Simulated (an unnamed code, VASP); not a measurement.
## One calculation of Sn4Se3S, two programs

```xyz
8
Lattice="-3.0069 3.0069 6.0081 3.0069 -3.0069 6.0081 3.0069 3.0069 -6.0081" Properties=species:S:1:pos:R:3 pbc="T T T"
Sn    0.0000    3.0069    0.0000
Sn    0.0000    0.0000    3.0849
Sn    3.0069    0.0000    0.0000
Sn    0.0000    0.0000    8.9314
Se    0.0000    3.0069    3.0041
Se    3.0069    0.0000    3.0041
Se    0.0000    0.0000    0.0000
S     0.0000    0.0000    6.0081
```

Alike in both runs: functional PBE; k mesh 8 × 8 × 8; occupations gaussian, width 0.02 eV; no spin polarisation.

The unnamed code relaxed the structure, and its values are those at the end. VASP's run is a single point on that final structure, the one shown.

```csv
,VASP,unnamed code
version,VASP 6.6.1,unnamed code
potentials or method,"VASP PAW PBE potentials, release 64 (Sn_d, Se, S)","scalar-relativistic, plane waves, PAW"
plane-wave cutoff (eV),520,420
valence electrons in the cell,80,110
```

|  | VASP | unnamed code | unnamed code less VASP |
| --- | --- | --- | --- |
| gap on the k mesh at the Fermi level (eV) | 0.14 | 0.14 | +0.001 |
| least direct gap on the mesh (eV) | 0.14 | 0.14 | +0.001 |
| pressure (GPa) | 0.0 | 0.0 | +0.02 |

With one functional, cell and mesh, what is left measures potentials, basis and numerics. VASP's potentials hold 80 valence electrons a cell and the unnamed code's 110, so a difference there can come from the potentials and not from the codes.

Run times:

- unnamed code: 8.2 min of wall time on 1 thread of an Arm Neoverse N1, started by `dft run input.yaml --threads 1 --pin off --max-ram 2560MiB --backend cpu --events-out ev --progress --plain --runs-dir out`.

Each time is that of a single run on a host shared with other jobs, which can slow it. The unnamed code's time covers its whole relaxation, of 4 steps. The unnamed code was a development build. These times show the scale of the cost.
